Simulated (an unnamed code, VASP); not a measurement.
**SiRu in VASP and in the unnamed code**

INCAR

```
SYSTEM = SiRu
  PREC = Accurate
  ENCUT = 500
  EDIFF = 1E-6
  ISMEAR = 0
  SIGMA = 0.2
  LREAL = .FALSE.
  LASPH = .TRUE.
  NELM = 120
  ALGO = Normal
  ISIF = 2
  LWAVE = .FALSE.
  LCHARG = .FALSE.
  GGA = PE
  NBANDS = 46
  GGA_COMPAT = .FALSE.
```

KPOINTS

```
Automatic mesh
0
G
  8 4 4
  0 0 0
```

File POSCAR:

```
SiRu
1.0
    0.0000000000     -2.9365202287      0.0000000000
   -5.8730404574      0.0000000000      0.0000000000
    0.0000000000      0.0000000000     -5.8730404574
Si Ru
4 4
Direct
    0.5000000000      0.7500000000      0.7500000000
    0.5000000000      0.7500000000      0.2500000000
    0.5000000000      0.2500000000      0.7500000000
    0.5000000000      0.2500000000      0.2500000000
    1.0000000000      1.0000000000      1.0000000000
    1.0000000000      1.0000000000      0.5000000000
    1.0000000000      0.5000000000      1.0000000000
    1.0000000000      0.5000000000      0.5000000000
```

Input for the unnamed code:

```yaml
crystal:
  lattice:
    - [0.0, -2.9365202287, 0.0]
    - [-5.8730404574, 0.0, 0.0]
    - [0.0, 0.0, -5.8730404574]
  atoms:
    - { symbol: Si, position: [0.5, 0.75, 0.75] }
    - { symbol: Si, position: [0.5, 0.75, 0.25] }
    - { symbol: Si, position: [0.5, 0.25, 0.75] }
    - { symbol: Si, position: [0.5, 0.25, 0.25] }
    - { symbol: Ru, position: [1.0, 1.0, 1.0] }
    - { symbol: Ru, position: [1.0, 1.0, 0.5] }
    - { symbol: Ru, position: [1.0, 0.5, 1.0] }
    - { symbol: Ru, position: [1.0, 0.5, 0.5] }
basis:
  ecutwfc: 420
kpoints:
  mp_grid: { grid: [8, 4, 4] }
hamiltonian:
  xc: pbe
scf:
  occupations: { method: gaussian, width: 0.2 }
  lower_state_search: "off"
output:
  forces: true
  stress: true
  eigenvalues: true
```

Alike in both runs: task single point; functional PBE; k mesh 8 × 4 × 4; occupations gaussian, width 0.2 eV; no spin polarisation.

|  | VASP | unnamed code |
| --- | --- | --- |
| version | VASP 6.6.1 | unnamed code |
| potentials or method | VASP PAW PBE potentials, release 64 (Si, Ru_pv) | scalar-relativistic, plane waves, PAW |
| plane-wave cutoff (eV) | 500 | 420 |
| valence electrons in the cell | 72 | 80 |

|  | VASP | unnamed code | unnamed code less VASP |
| --- | --- | --- | --- |
| gap on the k mesh at the Fermi level (eV) | none | none | - |
| pressure (GPa) | -0.6 | -0.6 | 0.00 |

A gap of «none» marks a metal or a gap that the smearing closes. VASP's potentials hold 72 valence electrons a cell and the unnamed code's 80, so a difference there can come from the potentials and not from the codes.

How long it took:

|  | VASP | unnamed code |
| --- | --- | --- |
| wall time | not given | 3.3 s |
| run on | 1 core | 1 thread |
| processor | Intel Xeon 8259CL | AMD EPYC 9R45 (Zen 5) |
| launch command | `mpirun -np 1 vasp_std > vasp.out` | `dft run input.yaml --threads 1 --pin off --max-ram 2560MiB --backend cpu --events-out ev --progress --plain --runs-dir out` |

Each run was timed once on a host shared with other jobs, which can slow it. A run may also have computed things that aren't shown. The unnamed code was a development build.
